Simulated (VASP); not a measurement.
Here is a VASP 6.6.1 calculation.

INCAR

```
SYSTEM = TaW
PREC = Accurate ; ENCUT = 520
EDIFF = 1E-6 ; ISMEAR = -1
SIGMA = 0.05 ; LREAL = .False.
LASPH = .True. ; NELM = 80
ALGO = Normal ; ISIF = 2
LWAVE = .False. ; LCHARG = .False.
GGA = PS ; NBANDS = 20
```

KPOINTS

```
Automatic mesh
0
Gamma
  11 11 7
  0 0 0
```

Contents of POSCAR:

```
TaW
1.0
    1.6141287900     -2.3070255000      0.0000000000
    1.6141287900      2.3070255000      0.0000000000
    0.0000000000      0.0000000000      4.5213984100
Ta W
1 1
Direct
   -0.0900000000     -0.0900000000     -0.0900000000
    0.5900000000      0.5900000000      0.5900000000
```

Potentials or basis: VASP PAW PBE potentials, release 64 (Ta_pv, W_sv).

The run is started by

```bash
$ cat potpaw_PBE.64/Ta_pv/POTCAR potpaw_PBE.64/W_sv/POTCAR > POTCAR
$ mpirun -np 1 vasp_std > vasp.out
```

Estimate the pressure.

122.3 GPa.

Estimate the largest force.

35.601 eV/Å.

Stress tensor (GPa, compression positive):
```
129.48   0.00 120.79
  0.00  41.87   0.00
120.79   0.00 195.46
```

Caveat: the cell differs from its parent crystal (shortest bond scaled by 0.64); the PAW data sets were made with another functional, which shifts forces and pressure a little.

The PBEsol single point behind this (2 atoms in its input) needed 75 s (wall time) on one MPI rank of Intel Xeon Platinum 8259CL (Skylake/Cascade Lake). The host was shared with other jobs, which can slow a run.
